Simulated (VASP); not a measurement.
Set up this calculation in VASP 6.6.1, as the native input.

```
Task                   : relaxation of cell and atoms
Functional             : PBEsol
Potentials or basis    : VASP PAW PBE potentials, release 64 (W_sv, Se)
Cutoff                 : 600 eV
k mesh                 : 12 × 12 × 4
Occupations            : gaussian, width 0.01 eV
Spin                   : no spin polarisation
Target pressure        : 40 GPa
Dipole correction      : no
Further INCAR settings : ALGO = Fast; EDIFF = 1e-06; IBRION = 2; EDIFFG = -0.008; NSW = 70; ISIF = 3
```

The structure of WSe2 lies in POSCAR:

```
WSe2
1.0
    3.0352532750      0.0000000000      0.0000000000
   -1.5176266375      2.6286064431      0.0000000000
    0.0000000000      0.0000000000     11.4119917435
W Se
2 4
Direct
    0.6666666667      0.3333333333      0.7500000000
    0.3333333333      0.6666666667      0.2500000000
    0.3333333333      0.6666666667      0.8945762452
    0.6666666667      0.3333333333      0.3945762452
    0.3333333333      0.6666666667      0.6054237548
    0.6666666667      0.3333333333      0.1054237548
```

The input as run:

INCAR

```
ALGO = Fast
EDIFF = 1E-6
EDIFFG = -0.008
ENCUT = 600
GGA = PS
IBRION = 2
ISIF = 3
ISMEAR = 0
LASPH = True
LCHARG = False
LREAL = False
LWAVE = False
NELM = 100
NSW = 70
PREC = Accurate
PSTRESS = 400.0
SIGMA = 0.01
```

KPOINTS

```
k-points
0
Gamma
  12 12 4
```

Potentials or basis: VASP PAW PBE potentials, release 64 (W_sv, Se).

Launch:

```bash
$ cat potpaw_PBE.64/W_sv/POTCAR potpaw_PBE.64/Se/POTCAR > POTCAR
$ mpirun -np 1 vasp_std > vasp.out
```

Results of the run:

```json
{
 "Relaxed volume": "14.99 Å³/atom",
 "Relaxed cell": "a = 3.022 Å, b = 3.022 Å, c = 11.371 Å, α = 90.00°, β = 90.00°, γ = 120.00°",
 "Space group after relaxing (to 0.1 Å)": "P6_3/mmc (No. 194)",
 "Energy change on relaxing (the run minimises the enthalpy)": "+16.8 meV/atom",
 "Ionic steps": "10",
 "Pressure after relaxing": "40.0 GPa",
 "Largest force after relaxing": "0.006 eV/Å",
 "Band gap on the k mesh": "zero (bands 26 and 27 overlap by 0.22 eV)"
}
```

Caveat: the cell is relaxed towards a set pressure, so the run minimises the enthalpy, not the energy; the PAW data sets were made with another functional, which shifts forces and pressure a little; spin-orbit coupling is left out, which moves the levels of the heavy elements.

Wall time 11 min on 1 thread of Oxide Virtual Turin-like Processor, on a shared host, peak memory 0.32 GiB.
